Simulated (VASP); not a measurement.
# P: relaxation of cell and atoms with PBE

The system is P, a slab with vacuum.

```
P
1.0
     4.38305    0.00000    0.00000
     0.00000    3.16435    0.00000
     0.00000    0.00000   19.00000
P
4
Direct
  0.09000 0.00000 0.55289
  0.41000 0.50000 0.55289
  0.59000 0.50000 0.44711
  0.91000 0.00000 0.44711
```

```yaml
Program: VASP 6.6.1
Task: relaxation of cell and atoms
Functional: PBE
Potentials_or_basis: VASP PAW PBE potentials, release 64 (P)
Cutoff: 500 eV
k_mesh: 6 × 8 × 1
Occupations: fermi-dirac, width 0.02 eV
Spin: no spin polarisation
Dipole_correction: yes
Further_INCAR_settings: ALGO = Normal; EDIFF = 1e-07; NELMDL = -8; IBRION = 2; EDIFFG = -0.005; NSW = 80; ISIF = 3
```

The relaxed cell is a = 4.622 Å, b = 3.301 Å, c = 19.000 Å, α = 90.00°, β = 90.00°, γ = 90.00° and the space group after relaxing (to 0.1 Å) is Pmna (No. 53). The energy gained by relaxing is 102.4 meV/atom. The ionic steps are 18 and the band gap on the k mesh is 0.93 eV.

Step by step:
```csv
step,energy change (eV),largest force (eV/Å),pressure (GPa),volume (Å³)
1,0.0000,1.4932,3.69,263.52
2,-0.0972,1.2091,-1.65,310.07
3,-0.3702,0.6563,0.30,286.37
4,-0.3703,0.6511,0.35,285.91
5,-0.4068,0.0206,-0.02,287.39
6,-0.4068,0.0085,-0.02,287.43
7,-0.4080,0.0140,0.02,287.08
8,-0.4081,0.0190,0.05,286.89
9,-0.4086,0.0454,0.00,287.83
10,-0.4087,0.0657,-0.04,288.52
11,-0.4090,0.0511,-0.04,288.87
12,-0.4094,0.0249,-0.03,289.58
13,-0.4091,0.0485,-0.02,290.98
14,-0.4094,0.0180,-0.03,289.98
15,-0.4094,0.0093,-0.01,289.87
16,-0.4095,0.0052,0.00,289.81
17,-0.4095,0.0037,0.00,289.78
18,-0.4095,0.0017,0.00,289.84
```

Final structure:
```xyz
4
Lattice="4.6219 0.0000 0.0000 0.0000 3.3006 0.0000 0.0000 0.0000 19.0000" Properties=species:S:1:pos:R:3 pbc="T T T"
P     0.4118    0.0000   10.5508
P     1.8992    1.6503   10.5508
P     2.7227    1.6503    8.4492
P     4.2101    0.0000    8.4492
```

Levels at points of the mesh, in eV from the valence-band top:
| k point | band 8 | band 9 | band 10 | band 11 | band 12 | band 13 |
| --- | --- | --- | --- | --- | --- | --- |
| (0.00, 0.00, 0.00) | -1.73 | -1.64 | 0.00 | 0.93 | 1.65 | 2.69 |
| (0.50, 0.00, 0.00) | -2.52 | -1.27 | -1.27 | 2.12 | 2.12 | 3.68 |
| (0.00, 0.50, 0.00) | -2.70 | -1.94 | -1.94 | 1.25 | 1.25 | 2.20 |
| (0.50, 0.50, 0.00) | -4.56 | -1.10 | -1.10 | 2.41 | 2.41 | 3.83 |

Run time: 8.9 min on 1 thread of Intel(R) Xeon(R) Platinum 8559C (Emerald Rapids), with other jobs on the host, peak memory 0.33 GiB.

Caveat: the relaxation moved the vacuum too, so the length across it says nothing of the material.
